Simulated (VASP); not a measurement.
# Zn in VASP: a series of runs, part 2 of 2

VASP 6.6.1.

**4. Electric field gradients, PBE (z stretched by -2 % at fixed volume)**

File INCAR:

```
SYSTEM = Zn
PREC = Accurate
ENCUT = 520
EDIFF = 1E-8
ISMEAR = -1
SIGMA = 0.05
LREAL = .FALSE.
LASPH = .TRUE.
NELM = 80
ALGO = Normal
ISIF = 2
LWAVE = .FALSE.
LCHARG = .FALSE.
GGA = PE
LEFG = .TRUE.
NBANDS = 19
```

File KPOINTS:

```
regular mesh
0
G
  11 11 11
  0 0 0
```

File POSCAR:

```
Zn
1.0
    0.0000000000      2.9384319340      2.8507212210
    2.9384319340      0.0000000000      2.8507212210
    2.9384319340      2.9384319340      0.0000000000
Zn
2
Direct
    0.0000000000      0.0000000000      0.0000000000
    0.2500000000      0.2500000000      0.2500000000
```

Potentials or basis: VASP PAW PBE potentials, release 64 (Zn).

Started as:

```sh
$ cat potpaw_PBE.64/Zn/POTCAR > POTCAR
$ mpirun -np 1 vasp_std > vasp.out
```

OUTCAR:

```text
SYSTEM = Zn
   PREC = Accurate
   ENCUT = 520
   EDIFF = 1E-8
   ISMEAR = -1
   LREAL = .FALSE.
   LASPH = .TRUE.
   NELM = 80
   ISIF = 2
   GGA = PE

 ion  position               nearest neighbor table
   1  0.000  0.000  0.000-   2 2.52   2 2.52   2 2.52   2 2.52
   2  0.250  0.250  0.250-   1 2.52   1 2.52   1 2.52   1 2.52

  LATTYP: Found a body centered tetragonal cell.
 ALAT       =     4.1555702932
 C/A-ratio  =     1.3719999999

  Lattice vectors:

 A1 = (   0.0000000000,  -2.9384319340,  -2.8507212210)
[... 743 lines left out ...]
  free  energy   TOTEN  =        -1.2856676114 eV

  energy  without entropy=       -1.2785195062  energy(sigma->0) =       -1.28209356

 Electric field gradients (V/A^2)
---------------------------------------------------------------------
 ion       V_xx      V_yy      V_zz      V_xy      V_xz      V_yz
---------------------------------------------------------------------
   1      -1.352    -1.352     2.704     0.004    -0.004    -0.004
   2      -1.352    -1.352     2.704     0.004    -0.004    -0.004
---------------------------------------------------------------------

 Electric field gradients after diagonalization (V/A^2)
 (convention: |V_zz| > |V_xx| > |V_yy|)
----------------------------------------------------------------------
 ion       V_xx      V_yy      V_zz     asymmetry (V_yy - V_xx)/ V_zz
----------------------------------------------------------------------
   1      -1.356    -1.348     2.704       0.003
   2      -1.356    -1.348     2.704       0.003
----------------------------------------------------------------------

           NMR quadrupolar parameters

 Cq : quadrupolar parameter    Cq=e*Q*V_zz/h
 eta: asymmetry parameters     (V_yy - V_xx)/ V_zz
 Q  : nuclear electric quadrupole moment in mb (millibarn)
----------------------------------------------------------------------
 ion       Cq(MHz)       eta       Q (mb)
----------------------------------------------------------------------
   1       0.007       0.003       1.000
   2       0.007       0.003       1.000
----------------------------------------------------------------------
```

Run time: 92 s. Hardware: 1 thread of Intel Xeon 6975P-C, shared host; peak memory 0.24 GiB.

What came out:

```yaml
Free_energy: -1.2857 eV
Pressure: 0.1 GPa
Band_gap_on_the_k_mesh: zero (band 12 reaches 5.42 eV, above the bottom of band 13 at -0.37 eV)
```

Levels at points of the mesh, in eV from the Fermi level:
| k point | band 8 | band 9 | band 10 | band 11 | band 12 | band 13 | band 14 | band 15 | band 16 | band 17 |
| --- | --- | --- | --- | --- | --- | --- | --- | --- | --- | --- |
| (0.00, 0.00, 0.00) | -6.96 | -6.94 | -6.77 | -6.75 | 5.12 | 5.12 | 5.31 | 6.59 | 6.70 | 6.70 |

Electric field gradients, principal values (V/Å²):
```csv
atom,least,middle,greatest (by size)
1 Zn,-1.348,-1.356,2.704
2 Zn,-1.348,-1.356,2.704
```

Caveat: without QUAD_EFG the Cq values of the log hold for a quadrupole moment of 1 mb, not for the nuclei.

**5. Electric field gradients, PBE (atom 1 (Zn) moved by [0.0, 0.0, 0.08] A)**

File INCAR:

```
SYSTEM = Zn
  PREC = Accurate
  ENCUT = 520
  EDIFF = 1E-8
  ISMEAR = -1
  SIGMA = 0.05
  LREAL = .FALSE.
  LASPH = .TRUE.
  NELM = 100
  ALGO = Normal
  ISIF = 2
  LWAVE = .FALSE.
  LCHARG = .FALSE.
  GGA = PE
  LEFG = .TRUE.
  NBANDS = 19
```

KPOINTS is that of step 4.

File POSCAR:

```
Zn
1.0
    0.0000000000      2.9088992051      2.9088992051
    2.9088992051      0.0000000000      2.9088992051
    2.9088992051      2.9088992051      0.0000000000
Zn
2
Direct
    0.0137509062      0.0137509062     -0.0137509062
    0.2500000000      0.2500000000      0.2500000000
```

Potentials or basis: VASP PAW PBE potentials, release 64 (Zn).

Started as:

```sh
$ cat potpaw_PBE.64/Zn/POTCAR > POTCAR
$ mpirun -np 1 vasp_std > vasp.out
```

OUTCAR:

```text
SYSTEM = Zn
   PREC = Accurate
   ENCUT = 520
   EDIFF = 1E-8
   ISMEAR = -1
   LREAL = .FALSE.
   LASPH = .TRUE.
   NELM = 100
   ISIF = 2
   GGA = PE

 ion  position               nearest neighbor table
   1  0.014  0.014  0.986-   2 2.47   2 2.47   2 2.57   2 2.57
   2  0.250  0.250  0.250-   1 2.47   1 2.47   1 2.57   1 2.57

  LATTYP: Found a face centered cubic cell.
 ALAT       =     5.8177984102

  Lattice vectors:

 A1 = (   0.0000000000,   2.9088992051,   2.9088992051)
 A2 = (   2.9088992051,   0.0000000000,   2.9088992051)
 A3 = (   2.9088992051,   2.9088992051,   0.0000000000)

Analysis of symmetry for initial positions (statically):
=====================================================================
 Subroutine PRICEL returns:
 Original cell was already a primitive cell.

 Routine SETGRP: Setting up the symmetry group for a
 face centered cubic supercell.

 Subroutine GETGRP returns: Found  8 space group operations
 (whereof  4 operations were pure point group operations)
 out of a pool of 48 trial point group operations.

The static configuration has the point symmetry C_2v.
 The point group associated with its full space group is D_2h.

Analysis of symmetry for dynamics (positions and initial velocities):
=====================================================================
 Subroutine PRICEL returns:
 Original cell was already a primitive cell.

 Routine SETGRP: Setting up the symmetry group for a
 face centered cubic supercell.

 Subroutine GETGRP returns: Found  8 space group operations
 (whereof  4 operations were pure point group operations)
 out of a pool of 48 trial point group operations.

The dynamic configuration has the point symmetry C_2v.
 The point group associated with its full space group is D_2h.

 Subroutine INISYM returns: Found  8 space group operations
 (whereof  4 operations are pure point group operations),
 and found     1 'primitive' translations

----------------------------------------------------------------------------------------

                                     Primitive cell

  volume of cell :      49.2284

  direct lattice vectors                    reciprocal lattice vectors
     0.000000000  2.908899205  2.908899205    -0.171886327  0.171886327  0.171886327
     2.908899205  0.000000000  2.908899205     0.171886327 -0.171886327  0.171886327
     2.908899205  2.908899205  0.000000000     0.171886327  0.171886327 -0.171886327

  length of vectors
     4.113804707  4.113804707  4.113804707     0.297715852  0.297715852  0.297715852

  position of ions in fractional coordinates (direct lattice)
     0.013750906  0.013750906  0.986249094
     0.250000000  0.250000000  0.250000000

  ion indices of the primitive-cell ions
   primitive index   ion index
                 1           1
                 2           2

----------------------------------------------------------------------------------------

 KPOINTS: regular mesh

Automatic generation of k-mesh.
 Grid dimensions read from file:
 generate k-points for:   11   11   11

 Generating k-lattice:
[... 63 lines left out ...]
   LREAL  =      F    real-space projection
   EDIFFG = 0.1E-06   stopping-criterion for IOM
   NSW    =      0    number of steps for IOM
   IBRION =     -1    ionic relax: 0-MD 1-quasi-New 2-CG
   NFREE  =      0    steps in history (QN), initial steepest desc. (CG)
   ISIF   =      2    stress and relaxation
   ISYM   =      2    0-nonsym 1-usesym 2-fastsym
   POTIM  = 0.5000    time-step for ionic-motion
   TEBEG  =    0.0;   TEEND  =   0.0 temperature during run
   PSTRESS=    0.0 pullay stress
   NELECT =      24.0000    total number of electrons
   NUPDOWN=      -1.0000    fix difference up-down
   EMIN   =  10.00;   EMAX   =-10.00  energy-range for DOS
   EFERMI =   0.00;   METHOD = LEGACY
   ISMEAR =    -1;   SIGMA  =   0.05  broadening in eV -4-tet -1-fermi 0-gaus
   EFERMI_NEDOS =   21; number of points for ismear=-14 and -15
   IALGO  =     38    algorithm
   IMIX   =      4    mixing-type and parameters
     AMIX     =   0.40;   BMIX     =  1.00
     AMIX_MAG =   1.60;   BMIX_MAG =  1.00
  volume/ion in A,a.u.               =      24.61       166.10
  Fermi-wavevector in a.u.,A,eV,Ry     =   1.288467  2.434849 22.587668  1.660147
  Thomas-Fermi vector in A             =   2.420419
   LORBIT       =      0    0 simple, 1 ext, 2 COOP (PROOUT), +10 PAW based schemes
   GGA     = PE    functional components
   LHFCALC =     F    Hartree Fock is set to
   AEXX    =    0.0000 exact exchange contribution
   IVDW    =     0    specifies the selected vdW correction
   LEPSILON=     F    determine dielectric tensor
   LRPA    =     F    only Hartree local field effects (RPA)
 non-spin polarized calculation
  energy-cutoff  :      520.00
  volume of cell :       49.23
 maximum number of plane-waves:      1363
   NGX = 15   NGY = 15   NGZ = 15

 number of electron      24.0000012 magnetization

 Free energy of the ion-electron system (eV)
  ---------------------------------------------------
  ext. energy  EPLUGINS =         0.00000000
  ---------------------------------------------------
  free energy    TOTEN  =        -1.27508995 eV

  energy without entropy =       -1.26783731  energy(sigma->0) =       -1.27146363

 E-fermi :   0.3020     XC(G=0):  -8.9588

 val. band max:        0.2959279658   @ k =   0.0000   0.0000   0.2727
 cond. band min:       0.3021452128   @ k =   0.0000  -0.4545   0.2727
 fundamental gap:      0.0062172470
 Fermi energy:         0.3020404660

 k-point     1 :       0.0000    0.0000    0.0000
  band No.  band energies     occupation
      1      -7.3319      2.00000
      2      -7.2628      2.00000
      3      -7.2171      2.00000
      4      -7.2070      2.00000
      5      -7.1999      2.00000
      6      -7.1700      2.00000
[... 505 lines left out ...]
      6      -6.8969      2.00000
[... 11 lines left out ...]
     18       9.7406      0.00000
     19      11.0309      0.00000

 [... further k-points ...]
[... 5 lines left out ...]
  --------------------------------------------------------------------------------------
  -------------------------------------------------------------------------------------
  Total        0.0954250      0.0954250      0.0523044      0.4520167      0.0000000      0.0000000
  in kB        3.1056795      3.1056795      1.7022868     14.7112328      0.0000000      0.0000000
  external PRESSURE =       2.6378819 kB  Pullay stress =       0.0000000 kB

 VOLUME and BASIS-vectors are now :
 -----------------------------------------------------------------------------
  energy-cutoff  :      520.00
  volume of cell :       49.23
      direct lattice vectors                 reciprocal lattice vectors
     0.000000000  2.908899205  2.908899205    -0.171886327  0.171886327  0.171886327
     2.908899205  0.000000000  2.908899205     0.171886327 -0.171886327  0.171886327
     2.908899205  2.908899205  0.000000000     0.171886327  0.171886327 -0.171886327

 POSITION                                       TOTAL-FORCE (eV/Angst)
 -----------------------------------------------------------------------------------
      2.90890      2.90890      0.08000        -0.000000     -0.000000     -0.235970
      1.45445      1.45445      1.45445         0.000000      0.000000      0.235970
 -----------------------------------------------------------------------------------
    total drift:                                0.000002      0.000002     -0.000119

  FREE ENERGIE OF THE ION-ELECTRON SYSTEM (eV)
  ---------------------------------------------------
  free  energy   TOTEN  =        -1.2750899511 eV

  energy  without entropy=       -1.2678373132  energy(sigma->0) =       -1.27146363

 Electric field gradients (V/A^2)
---------------------------------------------------------------------
 ion       V_xx      V_yy      V_zz      V_xy      V_xz      V_yz
---------------------------------------------------------------------
   1      -0.175    -0.175     0.350    -7.941     0.004     0.004
   2      -0.175    -0.175     0.351    -7.941     0.004     0.004
---------------------------------------------------------------------

 Electric field gradients after diagonalization (V/A^2)
 (convention: |V_zz| > |V_xx| > |V_yy|)
----------------------------------------------------------------------
 ion       V_xx      V_yy      V_zz     asymmetry (V_yy - V_xx)/ V_zz
----------------------------------------------------------------------
   1       7.766     0.350    -8.116       0.914
   2       7.766     0.351    -8.116       0.914
----------------------------------------------------------------------

           NMR quadrupolar parameters

 Cq : quadrupolar parameter    Cq=e*Q*V_zz/h
 eta: asymmetry parameters     (V_yy - V_xx)/ V_zz
 Q  : nuclear electric quadrupole moment in mb (millibarn)
----------------------------------------------------------------------
 ion       Cq(MHz)       eta       Q (mb)
----------------------------------------------------------------------
   1      -0.020       0.914       1.000
   2      -0.020       0.914       1.000
----------------------------------------------------------------------
```

OSZICAR:

```text
N       E                     dE             d eps       ncg     rms          rms(c)
DAV:   1     0.118745316104E+03    0.11875E+03   -0.12313E+04  8208   0.172E+03
DAV:   2     0.478862815728E+01   -0.11396E+03   -0.11129E+03  8226   0.288E+02
DAV:   3    -0.132903583440E+01   -0.61177E+01   -0.60986E+01  9119   0.736E+01
DAV:   4    -0.138006615770E+01   -0.51030E-01   -0.51019E-01  8986   0.754E+00
DAV:   5    -0.138015716688E+01   -0.91009E-04   -0.91009E-04  8982   0.271E-01    0.227E+00
DAV:   6    -0.127971835657E+01    0.10044E+00   -0.46816E-01  9797   0.123E+01    0.171E+00
DAV:   7    -0.127643858481E+01    0.32798E-02   -0.17175E-02  8877   0.185E+00    0.855E-01
DAV:   8    -0.127503028281E+01    0.14083E-02   -0.28322E-03  8833   0.438E-01    0.435E-02
DAV:   9    -0.127508691891E+01   -0.56636E-04   -0.18221E-04  9186   0.115E-01    0.390E-02
DAV:  10    -0.127508991462E+01   -0.29957E-05   -0.21499E-05  8792   0.404E-02    0.121E-02
DAV:  11    -0.127509002757E+01   -0.11295E-06   -0.10861E-06  9180   0.757E-03    0.281E-03
DAV:  12    -0.127509004292E+01   -0.15356E-07   -0.23188E-07  8823   0.342E-03    0.409E-04
DAV:  13    -0.127508995502E+01    0.87900E-07   -0.28464E-08  7355   0.191E-03    0.305E-04
DAV:  14    -0.127508995105E+01    0.39704E-08   -0.65163E-09  4811   0.129E-03
   1 F= -.12750900E+01 E0= -.12714636E+01  d E =-.725264E-02
```

stdout:

```text
POSCAR found type information on POSCAR Zn
 POSCAR found :  1 types and       2 ions
 scaLAPACK will be used
 LDA part: xc-table for (Slater+PW92), standard interpolation
 POSCAR, INCAR and KPOINTS ok, starting setup
 FFT: planning ... GRIDC
 FFT: planning ... GRID_SOFT
 FFT: planning ... GRID
 WAVECAR not read
 entering main loop
ion   1

ion   2
```

Wall time 2 min (1 thread of Intel Xeon 6975P-C, shared host); peak memory 0.29 GiB.

What came out:

- Free energy: -1.2751 eV
- Pressure: 0.3 GPa
- Largest force: 0.236 eV/Å
- Band gap on the k mesh: zero (band 12 reaches 5.26 eV, above the bottom of band 13 at -0.40 eV)

Forces in eV/Å, atoms in the order of the input:
```
Zn   0.000  0.000 -0.236
Zn   0.000  0.000  0.236
```

Levels at points of the mesh, in eV from the Fermi level:
```csv
k point,band 9,band 10,band 11,band 12,band 13,band 14,band 15,band 16
"(0.00, 0.00, 0.00)",-6.95,-6.76,-6.76,4.96,5.20,5.41,6.46,6.65
```

Electric field gradients, principal values (V/Å²):
| atom | least | middle | greatest (by size) |
| --- | --- | --- | --- |
| 1 Zn | 0.350 | 7.766 | -8.116 |
| 2 Zn | 0.351 | 7.766 | -8.116 |

Caveat: the cell differs from its parent crystal (atom 1 (Zn) moved by [0.0, 0.0, 0.08] A); without QUAD_EFG the Cq values of the log hold for a quadrupole moment of 1 mb, not for the nuclei.

**6. Overview**

```tsv
task	cell	k mesh for the DOS	occupations for the DOS	gap on the mesh (eV)	pressure (GPa)
density of states	a = 4.114 Å, angles 60.0°, 2 atoms	17 × 17 × 17	tetrahedron	-	-
electric field gradients	a = 4.124, b = 4.124, c = 4.093 Å, angles 60.2, 60.2, 59.5°, 2 atoms	-	-	none	0.2
electric field gradients	a = 4.094, b = 4.094, c = 4.156 Å, angles 59.5, 59.5, 61.0°, 2 atoms	-	-	none	0.1
electric field gradients	a = 4.114 Å, angles 60.0°, 2 atoms	-	-	none	0.3
```

Alike in all rows: level PBE; potentials or basis VASP PAW PBE potentials, release 64 (Zn); no spin polarisation; k mesh 11 × 11 × 11; cutoff (eV) 520; smearing fermi-dirac 0.05 eV.

Caveats: tetrahedron occupations give inexact forces and stress in metals (some runs).

Total energies depend on the potentials used, so only differences within one code and one set of settings carry meaning.
